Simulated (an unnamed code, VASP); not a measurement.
Given: the input of a run of the unnamed code on NbAs.

input.yaml

```yaml
crystal:
  lattice:
    - [-1.72585, 1.72585, 5.84]
    - [1.72585, -1.72585, 5.84]
    - [1.72585, 1.72585, -5.84]
  atoms:
    - { symbol: Nb, position: [0.5, 0.0, 0.5] }
    - { symbol: Nb, position: [0.75, 0.75, 0.0] }
    - { symbol: As, position: [0.916, 0.416, 0.5] }
    - { symbol: As, position: [0.166, 0.166, 0.0] }
hamiltonian:
  xc: revpbe
  pseudopotentials: { kind: paw }
kpoints:
  mp_grid: { grid: [11, 11, 11] }
scf:
  occupations: { method: fermi_dirac, width: 0.05 }
output:
  forces: true
  stress: true
  eigenvalues: true
relax:
  f_tol: 0.01
  max_steps: 40
  cell: { stress_tol: 0.05 }
```

Potentials or basis: unnamed-code PAW.

The run is started by

```bash
$ dft run input.yaml --threads 2 --pin off --max-ram 5632MiB --backend cpu --events-out ev --progress --plain --runs-dir out
```

Translate it to VASP 6.6.1. Potentials there: VASP PAW PBE potentials, release 64 (Nb_sv, As).

As run (the cutoff follows the program's own potentials):

Contents of INCAR:

```
PREC = Accurate
ENCUT = 600
EDIFF = 1E-7
ISMEAR = -1
SIGMA = 0.05
LREAL = F
LASPH = T
NELM = 100
ALGO = Normal
ISIF = 3
LWAVE = F
LCHARG = F
GGA = RE
IBRION = 2
NSW = 60
EDIFFG = -0.01
```

KPOINTS

```
regular mesh
0
Gamma
  11 11 11
```

Contents of POSCAR:

```
NbAs
1.0
   -1.7258500000      1.7258500000      5.8400000000
    1.7258500000     -1.7258500000      5.8400000000
    1.7258500000      1.7258500000     -5.8400000000
Nb As
2 2
Direct
    0.5000000000      0.0000000000      0.5000000000
    0.7500000000      0.7500000000      0.0000000000
    0.9160000000      0.4160000000      0.5000000000
    0.1660000000      0.1660000000      0.0000000000
```

Potentials or basis: VASP PAW PBE potentials, release 64 (Nb_sv, As).

Command:

```sh
$ cat potpaw_PBE.64/Nb_sv/POTCAR potpaw_PBE.64/As/POTCAR > POTCAR
$ mpirun -np 1 vasp_std > vasp.out
```

Both were run:

|  | VASP | unnamed code | unnamed code less VASP |
| --- | --- | --- | --- |
| gap on the k mesh at the Fermi level, each at its own relaxed structure (eV) | 0.04 | 0.02 | -0.013 |
| relaxed volume (Å³/atom) | 17.92 | 17.93 | +0.012 |
| relaxed length of the cell vector where the two differ most in proportion (Å) | 6.391 | 6.396 | +0.0054 |

VASP's potentials were made for PBE, not for revPBE. VASP's potentials hold 36 valence electrons a cell and the unnamed code's 56, so a difference there can come from the potentials and not from the codes.

Noted on the unnamed code's run: odd divisions of the mesh miss points on the zone boundary, where band edges often lie, so the gap on the mesh can be too wide; the plane-wave basis is chosen anew once the cell has moved, so the energies of steps on either side of that aren't comparable.

Time and hardware:

- unnamed code: 126 s of wall time on 2 threads of an Arm Neoverse N1, started by `dft run input.yaml --threads 2 --pin off --max-ram 5632MiB --backend cpu --events-out ev --progress --plain --runs-dir out`.

Each time is that of a single run on a shared host, so it is rough. The unnamed code's time covers its whole relaxation, of 5 steps. The unnamed code was a development build.
